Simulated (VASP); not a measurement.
Input of a VASP 6.6.1 run:

POSCAR

```
NaH
1.0
    3.9532815480      0.0000000000      0.0000000000
   -1.9766407740      3.4236422489      0.0000000000
    0.0000000000      0.0000000000      4.8282923038
Na H
2 2
Direct
    0.3333333333      0.6666666667     -0.0624996820
    0.6666666667      0.3333333333      0.4375003180
    0.3333333333      0.6666666667      0.4374996820
    0.6666666667      0.3333333333      0.9374996820
```

Contents of INCAR.step1:

```
PREC = Accurate
ENCUT = 550
ISMEAR = 0
SIGMA = 0.01
LREAL = False
LASPH = True
NELM = 120
NBANDS = 16
GGA = PE
ALGO = Normal
EDIFF = 1E-5
LWAVE = True
LCHARG = False
GGA_COMPAT = False
```

Contents of INCAR.step2:

```
PREC = Accurate
ENCUT = 550
EDIFF = 1E-6
ISMEAR = 0
SIGMA = 0.01
LREAL = False
LASPH = True
NELM = 120
ALGO = Normal
ISIF = 2
LWAVE = False
LCHARG = False
METAGGA = R2SCAN
LMIXTAU = True
NBANDS = 16
ISTART = 1
GGA_COMPAT = False
```

Contents of KPOINTS:

```
regular mesh
0
Gamma
  6 6 4
```

Potentials or basis: VASP PAW PBE potentials, release 64 (Na_pv, H).

Launch:

```bash
$ cat potpaw_PBE.64/Na_pv/POTCAR potpaw_PBE.64/H/POTCAR > POTCAR
$ cp INCAR.step1 INCAR
$ mpirun -np 1 vasp_std > vasp.out
$ cp INCAR.step2 INCAR
$ mpirun -np 1 vasp_std > vasp.out
```

(1) Predict the pressure.

(2) What does it give for the band gap on the k mesh?

Answers

(1) -0.1 GPa.

(2) 3.68 eV (least direct gap 4.57 eV).

Caveat: the structure was generated, so it needn't be the stable form of NaH; the PAW data sets were made with another functional, which shifts forces and pressure a little.

Run time: the r2SCAN single point behind this (4 atoms in its input) took 2.7 min of wall time on one MPI rank of Intel Xeon 8259CL. The host was shared with other jobs, which can slow a run.
